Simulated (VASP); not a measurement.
Wanted: the native input for a VASP 6.6.1 run.

| Quantity | Value |
| --- | --- |
| Task | single point |
| Functional | r2SCAN |
| Dispersion | rVV10 |
| Potentials or basis | VASP PAW PBE potentials, release 64 (Si, C) |
| Cutoff | 660 eV |
| k mesh | 16 × 16 × 16 |
| Occupations | gaussian, width 0.02 eV |
| Spin | no spin polarisation |
| Dipole correction | no |
| Further INCAR settings | ALGO = Normal; EDIFF = 1e-06; NBANDS = 11 |

SiC:

```
Si C
1.0
     0.00000    2.10014    2.10014
     2.10014    0.00000    2.10014
     2.10014    2.10014    0.00000
Si C
1 1
Direct
  0.00000 0.00000 0.00000
  0.25000 0.25000 0.25000
```

The input as run:

POSCAR

```
SiC
1.0
    0.0000000000      2.1001396885      2.1001396885
    2.1001396885      0.0000000000      2.1001396885
    2.1001396885      2.1001396885      0.0000000000
Si C
1 1
Direct
    0.0000000000      0.0000000000      0.0000000000
    0.2500000000      0.2500000000      0.2500000000
```

INCAR.step1

```
SYSTEM = SiC
PREC     = Accurate       ! precision mode
ENCUT    = 660            ! plane-wave cutoff, eV
ISMEAR   = 0              ! smearing method
SIGMA    = 0.02           ! smearing width, eV
LREAL    = .FALSE.        ! projectors in reciprocal space
LASPH    = .TRUE.         ! aspherical terms in the spheres
NELM     = 120            ! most SCF steps
NBANDS   = 11             ! bands
GGA      = PE             ! functional
ALGO     = Normal         ! electronic algorithm
EDIFF    = 1E-5           ! SCF threshold, eV
LWAVE    = .TRUE.         ! write WAVECAR
LCHARG   = .FALSE.        ! write CHGCAR
GGA_COMPAT= .FALSE.
```

INCAR.step2

```
SYSTEM = SiC
PREC     = Accurate       ! precision mode
ENCUT    = 660            ! plane-wave cutoff, eV
EDIFF    = 1E-6           ! SCF threshold, eV
ISMEAR   = 0              ! smearing method
SIGMA    = 0.02           ! smearing width, eV
LREAL    = .FALSE.        ! projectors in reciprocal space
LASPH    = .TRUE.         ! aspherical terms in the spheres
NELM     = 120            ! most SCF steps
ALGO     = Normal         ! electronic algorithm
ISIF     = 2              ! what is computed and relaxed
LWAVE    = .FALSE.        ! write WAVECAR
LCHARG   = .TRUE.         ! write CHGCAR
METAGGA  = R2SCAN         ! meta-GGA
LMIXTAU  = .TRUE.       
LUSE_VDW = .TRUE.       
IVDW_NL  = 2            
BPARAM   = 11.95        
CPARAM   = 0.0093       
LELF     = .TRUE.         ! ELF
LVHAR    = .TRUE.       
NBANDS   = 11             ! bands
ISTART   = 1            
GGA_COMPAT= .FALSE.
```

KPOINTS

```
Automatic mesh
0
G
  16 16 16
  0 0 0
```

Potentials or basis: VASP PAW PBE potentials, release 64 (Si, C).

Command:

```bash
$ cat potpaw_PBE.64/Si/POTCAR potpaw_PBE.64/C/POTCAR > POTCAR
$ cp INCAR.step1 INCAR
$ mpirun -np 1 vasp_std > vasp.out
$ cp INCAR.step2 INCAR
$ mpirun -np 1 vasp_std > vasp.out
```

Results of the run:

```
Pressure               : 29.5 GPa
Band gap on the k mesh : 1.62 eV (least direct gap 5.17 eV)
```

Caveat: the cell stands under pressure; the PAW data sets were made with another functional, which shifts forces and pressure a little.

Wall time 3.3 min on 1 thread of Intel Xeon 8481C (shared host), peak memory 0.28 GiB.
